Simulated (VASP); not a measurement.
TaCl2F, 8 atoms in the cell. It takes space group P6_3/mmc (No. 194, hexagonal). The conventional cell has a = 3.263 Å, b = 3.263 Å, c = 13.855 Å, α = 90.00°, β = 90.00°, γ = 120.00°. Within 3.3 Å of Ta (site symmetry -3m) lie 6 Cl at 2.50 Å and 6 Ta at 3.26 Å. Within 3.3 Å of Cl (site symmetry 3m) lie 3 Ta at 2.50 Å and 3 F at 2.62 Å and 6 Cl at 3.26 Å. Within 3.5 Å of F (site symmetry -6m2) lie 6 Cl at 2.62 Å and 6 F at 3.26 Å. The cell was generated, and may not be a known phase.

| Item | Value |
| --- | --- |
| Program | VASP 6.6.1 |
| Task | single point |
| Functional | PBE |
| Potentials or basis | VASP PAW PBE potentials, release 64 (Ta_pv, Cl, F) |
| Cutoff | 600 eV |
| k mesh | 4 × 4 × 1 |
| Occupations | gaussian, width 0.15 eV |
| Spin | no spin polarisation |
| Dipole correction | no |
| Further INCAR settings | ALGO = Normal; EDIFF = 1e-06; NBANDS = 42 |

Potentials or basis: VASP PAW PBE potentials, release 64 (Ta_pv, Cl, F).

Launch:

```sh
$ cat potpaw_PBE.64/Ta_pv/POTCAR potpaw_PBE.64/Cl/POTCAR potpaw_PBE.64/F/POTCAR > POTCAR
$ mpirun -np 1 vasp_std > vasp.out
```

Hardware: 1 thread of Intel Xeon 8481C (shared host).

Q: Estimate the wall time of this run.

A: It took 36 s on 1 thread of Intel Xeon 8481C (shared host), peak memory 0.28 GiB. Counts: scf iterations 16, k points 4.
